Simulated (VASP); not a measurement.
# H3CCl in VASP: notebook, part 2 of 2

VASP 6.6.1.

## 3. Single point, PBE+D3(BJ)

File INCAR:

```
SYSTEM = H3CCl
  ALGO = Normal
  EDIFF = 1E-6
  ENCUT = 520
  GGA = PE
  ISIF = 2
  ISMEAR = -1
  IVDW = 12
  LASPH = .TRUE.
  LCHARG = .FALSE.
  LREAL = Auto
  LWAVE = .FALSE.
  NBANDS = 82
  NELM = 100
  PREC = Accurate
  SIGMA = 0.02
```

File KPOINTS:

```
k-points
0
G
  1 1 1
  0 0 0
```

File POSCAR:

```
H3CCl
1.0
    8.3815160000      0.0000000000      0.0000000000
    0.0000000000      8.3815160000      0.0000000000
    0.0000000000      0.0000000000      8.3815160000
C Cl H
8 8 24
Direct
    0.3978217696      0.4211130415      0.5649709442
    0.7599081254      0.3574223704      0.0396591798
    0.8945607209      0.9191881686      0.8697921906
    0.9671096265      0.0258803595      0.3521939897
    0.4181293065      0.9387144851      0.6217310573
    0.8708607032      0.4303444038      0.4745779944
    0.2374106321      0.3729521245      0.0607017586
    0.3870205434      0.8253102250      0.0990953799
    0.5022099629      0.5167201935      0.7258320090
    0.6630308586      0.5257146962      0.1288791863
    1.0393329756      0.7715140227      0.8145113807
    0.7717847988     -0.0589137525      0.3805224597
    0.4733045155      1.0704953144      0.7818088982
    0.9593041672      0.3568856008      0.6575733291
    0.3075320745      0.2387000436      0.2121806026
    0.2994791546      0.7306703947      0.2718879218
    0.4015596132      0.5012296979      0.4619215123
    0.4592559654      0.3084766321      0.5394284295
    0.2746583849      0.3981201787      0.6035922694
    0.6897242716      0.3201081942     -0.0643905702
    0.8790328449      0.3956057565      0.0021731293
    0.7664812096      0.2614095520      0.1286806983
    0.9361858473      1.0355835842      0.8276725243
    0.7813654908      0.8889517008      0.8124291621
    0.8822621432      0.9172844626      0.9995781388
    0.9972925886      0.0949350869      0.4587144496
    1.0521619312     -0.0712250406      0.3337523705
    0.9634383952      0.1032249250      0.2470407378
    0.4427790177      0.9989865363      0.5088669916
    0.4888433649      0.8293771425      0.6324549122
    0.2911276095      0.9116344030      0.6341557068
    0.8333000105      0.5537157072      0.4946581384
    0.9623443263      0.4229841569      0.3809920791
    0.7681737853      0.3547809121      0.4462156319
    0.1306298318      0.4333984833      0.1055906724
    0.3321132530      0.4592512658      0.0375259999
    0.2119792614      0.3037638992     -0.0471107661
    0.3173452022      0.9323106020      0.0729247250
    0.5104112512      0.8565012173      0.1290968498
    0.3818651648      0.7406790528     -0.0001016747
```

Potentials or basis: VASP PAW PBE potentials, release 64 (C, Cl, H).

On the command line:

```bash
$ cat potpaw_PBE.64/C/POTCAR potpaw_PBE.64/Cl/POTCAR potpaw_PBE.64/H/POTCAR > POTCAR
$ mpirun -np 1 vasp_gam > vasp.out
```

OUTCAR:

```text
SYSTEM = H3CCl
   EDIFF = 1E-6
   ENCUT = 520
   GGA = PE
   ISIF = 2
   ISMEAR = -1
   IVDW = 12
   LASPH = .TRUE.
   LREAL = Auto
   NELM = 100
   PREC = Accurate
 IVDW          = 12

 ion  position               nearest neighbor table
   1  0.398  0.421  0.565-  17 1.09  18 1.10  19 1.10   9 1.80
   2  0.760  0.357  0.040-  21 1.09  20 1.10  22 1.10  10 1.79
   3  0.895  0.919  0.870-  25 1.09  24 1.09  23 1.09  11 1.79
   4  0.967  0.026  0.352-  27 1.09  26 1.09  28 1.09  12 1.80
   5  0.418  0.939  0.622-  29 1.09  31 1.09  30 1.10  13 1.80
   6  0.871  0.430  0.475-  32 1.09  34 1.09  33 1.10  14 1.81
   7  0.237  0.373  0.061-  36 1.09  37 1.09  35 1.10  15 1.80
   8  0.387  0.825  0.099-  38 1.09  40 1.09  39 1.10  16 1.81
   9  0.502  0.517  0.726-   1 1.80
  10  0.663  0.526  0.129-   2 1.79
  11  0.039  0.772  0.815-   3 1.79
  12  0.772  0.941  0.381-   4 1.80
  13  0.473  0.070  0.782-   5 1.80
  14  0.959  0.357  0.658-   6 1.81
[... 24 lines left out ...]
  39  0.510  0.857  0.129-   8 1.10
  40  0.382  0.741  1.000-   8 1.09

  LATTYP: Found a simple cubic cell.
 ALAT       =     8.3815160000

  Lattice vectors:

 A1 = (   8.3815160000,   0.0000000000,   0.0000000000)
 A2 = (   0.0000000000,   8.3815160000,   0.0000000000)
 A3 = (   0.0000000000,   0.0000000000,   8.3815160000)

Analysis of symmetry for initial positions (statically):
=====================================================================
 Subroutine PRICEL returns:
 Original cell was already a primitive cell.

 Routine SETGRP: Setting up the symmetry group for a
 simple cubic supercell.

 Subroutine GETGRP returns: Found  1 space group operations
 (whereof  1 operations were pure point group operations)
 out of a pool of 48 trial point group operations.

The static configuration has the point symmetry C_1 .

Analysis of symmetry for dynamics (positions and initial velocities):
=====================================================================
[... 185 lines left out ...]
  Thomas-Fermi vector in A             =   2.069028
   LORBIT       =      0    0 simple, 1 ext, 2 COOP (PROOUT), +10 PAW based schemes
   GGA     = PE    functional components
   LHFCALC =     F    Hartree Fock is set to
   AEXX    =    0.0000 exact exchange contribution
   IVDW    =    12    specifies the selected vdW correction
   LEPSILON=     F    determine dielectric tensor
   LRPA    =     F    only Hartree local field effects (RPA)
 non-spin polarized calculation
  energy-cutoff  :      520.00
  volume of cell :      588.80
 maximum number of plane-waves:      7896
 NGX is ok and might be reduce to    64

 number of electron     112.0000003 magnetization

 Free energy of the ion-electron system (eV)
  ---------------------------------------------------
  ext. energy  EPLUGINS =         0.00000000
  ---------------------------------------------------
  free energy    TOTEN  =      -179.91035531 eV

  energy without entropy =     -179.91035531  energy(sigma->0) =     -179.91035531

 E-fermi :  -2.2669     XC(G=0):  -6.7334

 val. band max:       -2.7502417784   @ k =   0.0000   0.0000   0.0000
 cond. band min:       2.9131266830   @ k =   0.0000   0.0000   0.0000
 fundamental gap:      5.6633684614
 Fermi energy:        -2.2669191077

 k-point     1 :       0.0000    0.0000    0.0000
  band No.  band energies     occupation
      1     -17.3753      2.00000
      2     -17.2773      2.00000
      3     -17.2305      2.00000
      4     -17.2138      2.00000
      5     -17.1935      2.00000
      6     -17.1508      2.00000
[... 60 lines left out ...]
     67       4.8085      0.00000
     68       4.8920      0.00000
 [bands above 68 left out]

------------------------ aborting loop because EDIFF is reached ----------------------------------------

 Edisp (eV)   -2.15980

 E8    (eV) :    -0.5687

  FORCE on cell =-STRESS in cart. coord.  units (eV):
  Direction    XX          YY          ZZ          XY          YZ          ZX
  --------------------------------------------------------------------------------------
  -------------------------------------------------------------------------------------
  Total      -2.07156    -1.65775    -2.10266    -0.15149     0.32701    -0.08877
  in kB      -5.63689    -4.51089    -5.72152    -0.41221     0.88981    -0.24155
  external pressure =       -5.29 kB  Pullay stress =        0.00 kB

 VOLUME and BASIS-vectors are now :
 -----------------------------------------------------------------------------
  energy-cutoff  :      520.00
  volume of cell :      588.80
      direct lattice vectors                 reciprocal lattice vectors
     8.381516000  0.000000000  0.000000000     0.119310158  0.000000000  0.000000000
     0.000000000  8.381516000  0.000000000     0.000000000  0.119310158  0.000000000
     0.000000000  0.000000000  8.381516000     0.000000000  0.000000000  0.119310158

 POSITION                                       TOTAL-FORCE (eV/Angst)
 -----------------------------------------------------------------------------------
      3.33435      3.52957      4.73531         0.043804     -0.006390      0.081543
      6.36918      2.99574      0.33240        -0.065418     -0.020368      0.037604
      7.49777      7.70419      7.29018         0.053303     -0.096381     -0.054995
      8.10584      0.21692      2.95192        -0.137675     -0.047509     -0.010547
      3.50456      7.86785      5.21105         0.000839      0.058542      0.111908
      7.29913      3.60694      3.97768         0.157744     -0.083948      0.180047
[... 32 lines left out ...]
      4.27802      7.17878      1.08203        -0.088210     -0.031130     -0.043379
      3.20061      6.20801      8.38066         0.016670      0.027352      0.021549
 -----------------------------------------------------------------------------------
    total drift:                               -0.018576     -0.010382     -0.004357

  FREE ENERGIE OF THE ION-ELECTRON SYSTEM (eV)
  ---------------------------------------------------
  free  energy   TOTEN  =      -182.0701551617 eV

  energy  without entropy=     -182.0701551617  energy(sigma->0) =     -182.07015516
```

stdout:

```text
POSCAR found type information on POSCAR C ClH
 POSCAR found :  3 types and      40 ions
 scaLAPACK will be used
 LDA part: xc-table for (Slater+PW92), standard interpolation
 POSCAR, INCAR and KPOINTS ok, starting setup
 FFT: planning ... GRIDC
 FFT: planning ... GRID_SOFT
 FFT: planning ... GRID
 WAVECAR not read
 entering main loop
```

Run time: 88 s. Hardware: 1 thread of Intel Xeon 8481C, shared host; peak memory 0.54 GiB.

Results:

```
Free energy                : -182.0702 eV
Pressure                   : -0.5 GPa
Largest force              : 0.316 eV/Å
Band gap on the k mesh     : 5.66 eV
Dispersion energy per atom : -0.054 eV
```

Forces on the atoms (eV/Å):
```
C    0.044 -0.006  0.082
C   -0.065 -0.020  0.038
C    0.053 -0.096 -0.055
C   -0.138 -0.048 -0.011
C    0.001  0.059  0.112
C    0.158 -0.084  0.180
C   -0.022 -0.077  0.072
C   -0.068 -0.040  0.170
Cl  -0.035 -0.025 -0.045
Cl   0.075 -0.124 -0.026
Cl  -0.077  0.063  0.013
Cl   0.142  0.061 -0.035
Cl  -0.015 -0.045 -0.086
Cl  -0.124  0.080 -0.280
Cl  -0.079  0.051 -0.143
Cl   0.071  0.130 -0.153
H   -0.006 -0.081  0.022
H   -0.048  0.105  0.023
H    0.122  0.048 -0.063
H    0.087  0.040  0.099
H   -0.045 -0.041 -0.008
H   -0.042  0.094 -0.079
H    0.000  0.008 -0.007
H    0.011  0.009  0.019
H   -0.013 -0.007  0.015
H   -0.007 -0.002 -0.008
H   -0.003 -0.029  0.002
H    0.005 -0.014  0.033
H    0.003  0.014 -0.019
H   -0.004 -0.004  0.004
H   -0.006  0.008 -0.007
H    0.046 -0.046  0.005
H   -0.126  0.035  0.118
H    0.052  0.025  0.039
H    0.056 -0.028 -0.038
H    0.055  0.020  0.001
H    0.002 -0.013  0.025
H    0.013 -0.014  0.012
H   -0.088 -0.031 -0.043
H    0.017  0.027  0.022
```

Caveat: the k points lie up to 0.75 Å⁻¹ apart.

## 4. Relaxation of the atoms, PBE+D3(BJ)

File INCAR:

```
PREC = Accurate ; ENCUT = 520
EDIFF = 1E-6 ; ISMEAR = -1
SIGMA = 0.02 ; LREAL = Auto
LASPH = T ; NELM = 100
ALGO = Normal ; ISIF = 2
LWAVE = F ; LCHARG = F
GGA = PE ; IVDW = 12
IBRION = 2 ; NSW = 35
EDIFFG = -0.3
```

File KPOINTS:

```
regular mesh
0
Gamma
  1 1 1
```

File POSCAR:

```
H3CCl
1.0
    8.3815160000      0.0000000000      0.0000000000
    0.0000000000      8.3815160000      0.0000000000
    0.0000000000      0.0000000000      8.3815160000
C Cl H
8 8 24
Direct
    0.3585372000      0.4648601000      0.5782264000
    0.7433346000      0.3674433000      0.0506435000
    0.9145213000      0.9382480000      0.8937637000
    1.0106845000      0.0765653000      0.3458552000
    0.4569985000      0.8550559000      0.5636327000
    0.8326653000      0.3907962000      0.4295236000
    0.2389400000      0.4195179000      0.0829688000
    0.3988921000      0.7810189000      0.1297614000
    0.3628768000      0.5451614000      0.7744407000
    0.6153063000      0.4918668000      0.1650757000
    1.0776641000      0.8032656000      0.9052263000
    0.8304562000     -0.0061088000      0.4210213000
    0.5023959000      0.9475171000      0.7489897000
    0.8238798000      0.3860954000      0.6413441000
    0.2830219000      0.2422002000      0.1905904000
    0.2865064000      0.7011706000      0.2908853000
    0.3517481000      0.5624879000      0.4929195000
    0.4668478000      0.3960589000      0.5584855000
    0.2544306000      0.3882020000      0.5663989000
    0.6744855000      0.3126168000     -0.0447944000
    0.8387627000      0.4398768000      0.0006297000
    0.7930157000      0.2757233000      0.1279335000
    0.9541316000      1.0473225000      0.8355546000
    0.8191456000      0.8832746000      0.8249457000
    0.8731107000      0.9645492000      1.0139633000
    1.0615092000      0.1553822000      0.4356287000
    1.0934546000     -0.0199001000      0.3194346000
    0.9844428000      0.1434588000      0.2377296000
    0.4958528000      0.9327811000      0.4671772000
    0.5193106000      0.7413605000      0.5569179000
    0.3287910000      0.8359515000      0.5563951000
    0.8154084000      0.5130438000      0.3893708000
    0.9488921000      0.3474415000      0.3912322000
    0.7389287000      0.3147032000      0.3817971000
    0.1477205000      0.4860737000      0.1470303000
    0.3470646000      0.4906757000      0.0729611000
    0.1957774000      0.3874237000     -0.0351899000
    0.3443779000      0.8924797000      0.0915616000
    0.5205076000      0.8024739000      0.1698097000
    0.3987333000      0.6956647000      0.0319393000
```

On the command line:

```bash
$ cat potpaw_PBE.64/C/POTCAR potpaw_PBE.64/Cl/POTCAR potpaw_PBE.64/H/POTCAR > POTCAR
$ mpirun -np 1 vasp_gam > vasp.out
```

It took 16 min on 1 thread of Intel Xeon 8481C, shared host; peak memory 0.63 GiB.

Results (log left out):

```yaml
Free_energy: -181.3880 eV
Energy_gained_by_relaxing: 25.3 meV/atom
Ionic_steps: 19
Pressure_after_relaxing: 0.6 GPa
Largest_force_after_relaxing: 0.271 eV/Å
Band_gap_on_the_k_mesh: 5.50 eV
Dispersion_energy_per_atom: -0.055 eV
```

Forces on the atoms (eV/Å):
```
C    0.020 -0.012  0.046
C    0.022  0.005  0.019
C   -0.017  0.029 -0.004
C    0.019  0.064  0.001
C   -0.015  0.025 -0.042
C   -0.023  0.001 -0.027
C    0.026 -0.075  0.062
C   -0.052 -0.013  0.043
Cl   0.093 -0.040 -0.108
Cl  -0.034  0.130  0.006
Cl   0.110 -0.119 -0.108
Cl  -0.113 -0.042  0.019
Cl  -0.041  0.156  0.077
Cl   0.045 -0.039  0.068
Cl   0.142  0.007  0.055
Cl   0.013 -0.161  0.080
H    0.006 -0.149  0.060
H   -0.084 -0.017 -0.074
H    0.052  0.017 -0.072
H    0.013 -0.018  0.024
H    0.069 -0.068 -0.007
H    0.040 -0.049 -0.025
H   -0.027  0.050 -0.012
H   -0.066  0.034 -0.016
H    0.000 -0.016  0.035
H   -0.100  0.015  0.054
H    0.000 -0.064 -0.008
H   -0.104  0.056  0.028
H   -0.027  0.074 -0.039
H    0.026  0.044  0.032
H   -0.040  0.009  0.017
H   -0.013  0.080  0.013
H    0.053  0.044 -0.046
H    0.021  0.017  0.030
H   -0.060  0.038  0.024
H   -0.146 -0.085  0.037
H   -0.016  0.013 -0.069
H   -0.073 -0.102  0.093
H    0.088  0.015 -0.143
H    0.189  0.147 -0.126
```

Stress tensor (GPa, compression positive):
```
 0.66 -0.31 -0.13
-0.31  0.54  0.05
-0.13  0.05  0.66
```

Step by step:
```tsv
step	energy change (eV)	largest force (eV/Å)	pressure (GPa)
1	0.0000	0.7950	1.83
2	-0.0966	0.9368	1.37
3	-0.0972	1.0057	1.33
4	-0.1547	0.7608	1.21
5	-0.2451	0.4929	0.85
6	-0.2488	0.6536	0.76
7	-0.3160	0.4885	0.84
8	-0.3763	0.7646	1.05
9	-0.4481	0.6390	1.07
10	-0.5548	1.2838	1.13
11	-0.6305	0.6649	1.05
12	-0.7106	0.8655	0.85
13	-0.7973	0.6708	0.70
14	-0.8909	0.6490	0.34
15	-0.9256	0.4167	0.47
16	-0.9346	0.6795	0.58
17	-0.9663	0.4194	0.63
18	-0.9883	0.6147	0.73
19	-1.0116	0.2708	0.62
```

Final structure:
```
C Cl H
1.0
     8.38152    0.00000    0.00000
     0.00000    8.38152    0.00000
     0.00000    0.00000    8.38152
C Cl H
8 8 24
Direct
  0.36595 0.44297 0.57280
  0.75078 0.36504 0.03829
  0.90828 0.94104 0.89122
  0.00559 0.05411 0.34929
  0.46260 0.87487 0.57702
  0.83925 0.40467 0.44793
  0.22178 0.39033 0.08147
  0.39614 0.81910 0.11744
  0.39400 0.53630 0.76252
  0.62283 0.50692 0.12998
  0.06701 0.80054 0.88617
  0.82681 0.96426 0.42043
  0.51507 0.97776 0.75524
  0.83813 0.38733 0.65956
  0.30002 0.22510 0.19120
  0.25942 0.75477 0.26793
  0.35754 0.53632 0.48127
  0.46933 0.36584 0.55283
  0.25573 0.37302 0.57899
  0.68449 0.30545 0.94291
  0.85280 0.43044 0.98990
  0.78834 0.27951 0.12959
  0.94952 0.05156 0.83556
  0.80861 0.89174 0.82374
  0.87362 0.96141 0.01531
  0.05737 0.12852 0.44305
  0.08906 0.96019 0.31725
  0.97956 0.12520 0.24322
  0.49234 0.95085 0.47556
  0.52932 0.76286 0.57193
  0.33491 0.85025 0.58088
  0.81231 0.52761 0.41543
  0.95736 0.37086 0.40480
  0.74857 0.32382 0.40026
  0.12636 0.44494 0.15113
  0.32047 0.47385 0.06354
  0.17814 0.34605 0.96709
  0.35747 0.93371 0.06825
  0.51290 0.82827 0.17476
  0.39332 0.72643 0.02607
```

Levels at points of the mesh, in eV from the valence-band top:
```tsv
k point	band 52	band 53	band 54	band 55	band 56	band 57	band 58	band 59	band 60	band 61
(0.00, 0.00, 0.00)	-0.24	-0.22	-0.15	-0.03	0.00	5.50	5.70	5.95	6.05	6.18
```

Caveat: the k points lie up to 0.75 Å⁻¹ apart; the relaxation stopped at a loose force limit of 0.3 eV/Å, so its end isn't a converged minimum.

## 5. Overview

```csv
task,cell,gap on the mesh (eV),pressure (GPa),largest force (eV/Å)
single point,"as given, atomic positions A",4.91,-1.4,3.06
single point,"as given, atomic positions B",5.66,-0.5,0.32
relaxation of the atoms,"atoms relaxed, atomic positions C",5.50,0.6,0.27
```

Alike in all rows: level PBE+D3(BJ); potentials or basis VASP PAW PBE potentials, release 64 (C, Cl, H); no spin polarisation; k mesh 1 × 1 × 1; cutoff (eV) 520; smearing fermi-dirac 0.02 eV.

Caveats: all runs use coarse meshes; the atoms stand as in a frame of molecular dynamics (at least some runs); the relaxation stopped at a loose force limit of 0.3 eV/Å, so its end isn't a converged minimum (at least some runs).

Total energies depend on the potentials used, so only differences within one code and one set of settings carry meaning.
